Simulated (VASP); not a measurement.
# Sc2Si2Se (I4/mmm) in VASP: relaxation of cell and atoms with PBE

Aim: the relaxation of cell and atoms of Sc2Si2Se with PBE.

Program: VASP 6.6.1. These are calculated values, not measurements. Logs are shortened: lines on timing, memory, paths and dates and some standing lists are left out, and cuts for length are marked.

## Step 1: The cell of the first run

Symmetry: I4/mmm, No. 139, tetragonal system. Conventional cell: a = 5.349 Å, b = 5.349 Å, c = 11.329 Å, α = 90.00°, β = 90.00°, γ = 90.00°. Sc (site symmetry 4mm) has 1 Se at 2.50 Å and 4 Si at 2.70 Å within 3.3 Å. Si (site symmetry -4m2) has 4 Sc at 2.70 Å within 3.6 Å. Se (site symmetry 4/mmm) has 2 Sc at 2.50 Å within 3.3 Å.

The cell was generated, and may not be a known phase.

## Step 2: Relaxation of cell and atoms, PBE

Input file INCAR:

```
SYSTEM = Sc2Si2Se
PREC = Accurate
ENCUT = 600
EDIFF = 1E-6
ISMEAR = 0
SIGMA = 0.1
LREAL = .FALSE.
LASPH = .TRUE.
NELM = 60
ALGO = Normal
ISIF = 3
LWAVE = .FALSE.
LCHARG = .FALSE.
GGA = PE
IBRION = 2
NSW = 100
EDIFFG = -0.01
```

Input file KPOINTS:

```
Automatic mesh
0
G
  10 10 10
  0 0 0
```

Input file POSCAR:

```
Sc2Si2Se
1.0
   -2.6743810301      2.6743810301      5.6643901384
    2.6743810301     -2.6743810301      5.6643901384
    2.6743810301      2.6743810301     -5.6643901384
Sc Si Se
2 2 1
Direct
    0.2793738270      0.2793738270      0.0000000000
    0.7206261730      0.7206261730      0.0000000000
    0.7500000000      0.2500000000      0.5000000000
    0.2500000000      0.7500000000      0.5000000000
    0.5000000000      0.5000000000      0.0000000000
```

Potentials or basis: VASP PAW PBE potentials, release 64 (Sc_sv, Si, Se).

On the command line:

```console
$ cat potpaw_PBE.64/Sc_sv/POTCAR potpaw_PBE.64/Si/POTCAR potpaw_PBE.64/Se/POTCAR > POTCAR
$ mpirun -np 1 vasp_std > vasp.out
```

OUTCAR:

```text
SYSTEM = Sc2Si2Se
   PREC = Accurate
   ENCUT = 600
   EDIFF = 1E-6
   ISMEAR = 0
   LREAL = .FALSE.
   LASPH = .TRUE.
   NELM = 60
   ISIF = 3
   GGA = PE
   IBRION = 2
   NSW = 100
   EDIFFG = -0.01

 ion  position               nearest neighbor table
   1  0.279  0.279  0.000-   5 2.50   4 2.70   3 2.70   4 2.70   3 2.70
   2  0.721  0.721  0.000-   5 2.50   3 2.70   4 2.70   3 2.70   4 2.70
   3  0.750  0.250  0.500-   1 2.70   2 2.70   1 2.70   2 2.70
   4  0.250  0.750  0.500-   1 2.70   2 2.70   1 2.70   2 2.70
   5  0.500  0.500  0.000-   1 2.50   2 2.50

  LATTYP: Found a body centered tetragonal cell.
 ALAT       =     5.3487620602
 C/A-ratio  =     2.1180191135

  Lattice vectors:

 A1 = (  -2.6743810301,   2.6743810301,   5.6643901384)
 A2 = (   2.6743810301,  -2.6743810301,   5.6643901384)
 A3 = (   2.6743810301,   2.6743810301,  -5.6643901384)

Analysis of symmetry for initial positions (statically):
=====================================================================
 Subroutine PRICEL returns:
 Original cell was already a primitive cell.

 Routine SETGRP: Setting up the symmetry group for a
 body centered tetragonal supercell.

 Subroutine GETGRP returns: Found 16 space group operations
 (whereof 16 operations were pure point group operations)
 out of a pool of 16 trial point group operations.

The static configuration has the point symmetry D_4h.

Analysis of symmetry for dynamics (positions and initial velocities):
=====================================================================
 Subroutine PRICEL returns:
 Original cell was already a primitive cell.

 Routine SETGRP: Setting up the symmetry group for a
 body centered tetragonal supercell.

 Subroutine GETGRP returns: Found 16 space group operations
 (whereof 16 operations were pure point group operations)
 out of a pool of 16 trial point group operations.

The dynamic configuration has the point symmetry D_4h.

 Subroutine INISYM returns: Found 16 space group operations
 (whereof 16 operations are pure point group operations),
 and found     1 'primitive' translations

----------------------------------------------------------------------------------------

                                     Primitive cell

  volume of cell :     162.0540

  direct lattice vectors                    reciprocal lattice vectors
    -2.674381030  2.674381030  5.664390138     0.000000000  0.186959148  0.088270756
     2.674381030 -2.674381030  5.664390138     0.186959148  0.000000000  0.088270756
     2.674381030  2.674381030 -5.664390138     0.186959148  0.186959148  0.000000000

  length of vectors
[... 100 lines left out ...]
   NUPDOWN=      -1.0000    fix difference up-down
   EMIN   =  10.00;   EMAX   =-10.00  energy-range for DOS
   EFERMI =   0.00;   METHOD = LEGACY
   ISMEAR =     0;   SIGMA  =   0.10  broadening in eV -4-tet -1-fermi 0-gaus
   EFERMI_NEDOS =   21; number of points for ismear=-14 and -15
   IALGO  =     38    algorithm
   IMIX   =      4    mixing-type and parameters
     AMIX     =   0.40;   BMIX     =  1.00
     AMIX_MAG =   1.60;   BMIX_MAG =  1.00
  volume/ion in A,a.u.               =      32.41       218.72
  Fermi-wavevector in a.u.,A,eV,Ry     =   0.991492  1.873648 13.375287  0.983056
  Thomas-Fermi vector in A             =   2.123237
   LORBIT       =      0    0 simple, 1 ext, 2 COOP (PROOUT), +10 PAW based schemes
   GGA     = PE    functional components
   LHFCALC =     F    Hartree Fock is set to
   AEXX    =    0.0000 exact exchange contribution
   IVDW    =     0    specifies the selected vdW correction
   LEPSILON=     F    determine dielectric tensor
   LRPA    =     F    only Hartree local field effects (RPA)
 conjugate gradient relaxation of ions
 non-spin polarized calculation
 Gauss-broadening in eV      SIGMA  =   0.10
  energy-cutoff  :      600.00
  volume of cell :      162.05
 maximum number of plane-waves:      5451
   NGX = 27   NGY = 27   NGZ = 27

--------------------------------------- Ionic step        1  -------------------------------------------

 number of electron      36.0000002 magnetization

 Free energy of the ion-electron system (eV)
  ---------------------------------------------------
  ext. energy  EPLUGINS =         0.00000000
  ---------------------------------------------------
  free energy    TOTEN  =       -26.85647336 eV

  energy without entropy =      -26.82990410  energy(sigma->0) =      -26.84318873

------------------------ aborting loop because EDIFF is reached ----------------------------------------

  FORCE on cell =-STRESS in cart. coord.  units (eV):
  Direction    XX          YY          ZZ          XY          YZ          ZX
  --------------------------------------------------------------------------------------
  -------------------------------------------------------------------------------------
  Total        0.0505949      0.0505949      0.0797131      0.0000000     -0.0000000      0.0000000
  in kB        0.5002165      0.5002165      0.7880989      0.0000000     -0.0000000      0.0000000
  external PRESSURE =       0.5961773 kB  Pullay stress =       0.0000000 kB
[... 65 lines left out ...]
--------------------------------------- Ionic step        3  -------------------------------------------

 number of electron      36.0000002 magnetization

 Free energy of the ion-electron system (eV)
  ---------------------------------------------------
  ext. energy  EPLUGINS =         0.00000000
  ---------------------------------------------------
  free energy    TOTEN  =       -26.85651430 eV

  energy without entropy =      -26.82992560  energy(sigma->0) =      -26.84321995

 E-fermi :   1.1686     XC(G=0):  -7.7450

 val. band max:        1.1670799364   @ k =   0.4000   0.1000  -0.0000
 cond. band min:       1.1775157452   @ k =  -0.4000   0.5000   0.3000
 fundamental gap:      0.0104358089
 Fermi energy:         1.1686045541

 k-point     1 :       0.0000    0.0000    0.0000
  band No.  band energies     occupation
      1     -47.6543      2.00000
      2     -47.6491      2.00000
      3     -26.4594      2.00000
      4     -26.4588      2.00000
      5     -26.2708      2.00000
      6     -26.2708      2.00000
[... 589 lines left out ...]
     21       3.3478      0.00000
     22       3.7348      0.00000

 [... further k-points ...]

------------------------ aborting loop because EDIFF is reached ----------------------------------------

  FORCE on cell =-STRESS in cart. coord.  units (eV):
  Direction    XX          YY          ZZ          XY          YZ          ZX
  --------------------------------------------------------------------------------------
  -------------------------------------------------------------------------------------
  Total       -0.0057893     -0.0057893     -0.0141710      0.0000000      0.0000000      0.0000000
  in kB       -0.0571614     -0.0571614     -0.1399208      0.0000000      0.0000000      0.0000000
  external PRESSURE =      -0.0847479 kB  Pullay stress =       0.0000000 kB
[... 20 lines left out ...]
  FREE ENERGIE OF THE ION-ELECTRON SYSTEM (eV)
  ---------------------------------------------------
  free  energy   TOTEN  =       -26.8565142984 eV

  energy  without entropy=      -26.8299255990  energy(sigma->0) =      -26.84321995

 reached required accuracy - stopping structural energy minimisation
```

OSZICAR:

```text
N       E                     dE             d eps       ncg     rms          rms(c)
DAV:   1     0.545697587742E+03    0.54570E+03   -0.16431E+04  4520   0.160E+03
DAV:   2     0.290889244594E+02   -0.51661E+03   -0.51176E+03  6872   0.587E+02
DAV:   3    -0.265440726263E+02   -0.55633E+02   -0.54514E+02  7320   0.200E+02
DAV:   4    -0.294275861087E+02   -0.28835E+01   -0.28101E+01  7284   0.398E+01
[... 22 lines left out ...]
       N       E                     dE             d eps       ncg     rms          rms(c)
DAV:   1    -0.268565640095E+02   -0.54456E-04   -0.15110E-03  7056   0.545E-01    0.511E-02
DAV:   2    -0.268565195006E+02    0.44509E-04   -0.24711E-04  6956   0.178E-01    0.122E-02
DAV:   3    -0.268565151292E+02    0.43715E-05   -0.10930E-05  5664   0.244E-02    0.687E-03
DAV:   4    -0.268565142984E+02    0.83081E-06   -0.30936E-06  4274   0.214E-02
   3 F= -.26856514E+02 E0= -.26843220E+02  d E =-.409412E-04
```

Wall time 45 min (1 thread of Intel Xeon 8259CL, shared host); peak memory 0.76 GiB.

Results:

| Item | Value |
| --- | --- |
| Free energy | -26.8565 eV |
| Relaxed volume | 32.45 Å³/atom |
| Relaxed cell | a = 6.815 Å, b = 6.815 Å, c = 6.815 Å, α = 133.77°, β = 133.77°, γ = 67.45° |
| Space group after relaxing (to 0.1 Å) | I4/mmm (No. 139) |
| Energy gained by relaxing | 0.0 meV/atom |
| Ionic steps | 3 |
| Pressure after relaxing | 0.0 GPa |
| Largest force after relaxing | 0.004 eV/Å |
| Band gap on the k mesh | zero (bands 18 and 19 overlap by 0.96 eV) |

Forces in eV/Å, atoms in the order of the input:
```
Sc   0.000  0.000  0.004
Sc   0.000  0.000 -0.004
Si   0.000  0.000  0.000
Si   0.000  0.000  0.000
Se   0.000  0.000  0.000
```

Final structure:
```cif
data_structure
_symmetry_space_group_name_H-M 'P 1'
_symmetry_Int_Tables_number 1
_cell_length_a 6.8145
_cell_length_b 6.8145
_cell_length_c 6.8145
_cell_angle_alpha 133.768
_cell_angle_beta 133.768
_cell_angle_gamma 67.451
_cell_volume 162.27
loop_
_atom_site_label
_atom_site_type_symbol
_atom_site_fract_x
_atom_site_fract_y
_atom_site_fract_z
_atom_site_occupancy
Sc1 Sc 0.27935 0.27935 0.00000 1
Sc2 Sc 0.72065 0.72065 0.00000 1
Si1 Si 0.75000 0.25000 0.50000 1
Si2 Si 0.25000 0.75000 0.50000 1
Se1 Se 0.50000 0.50000 0.00000 1
```
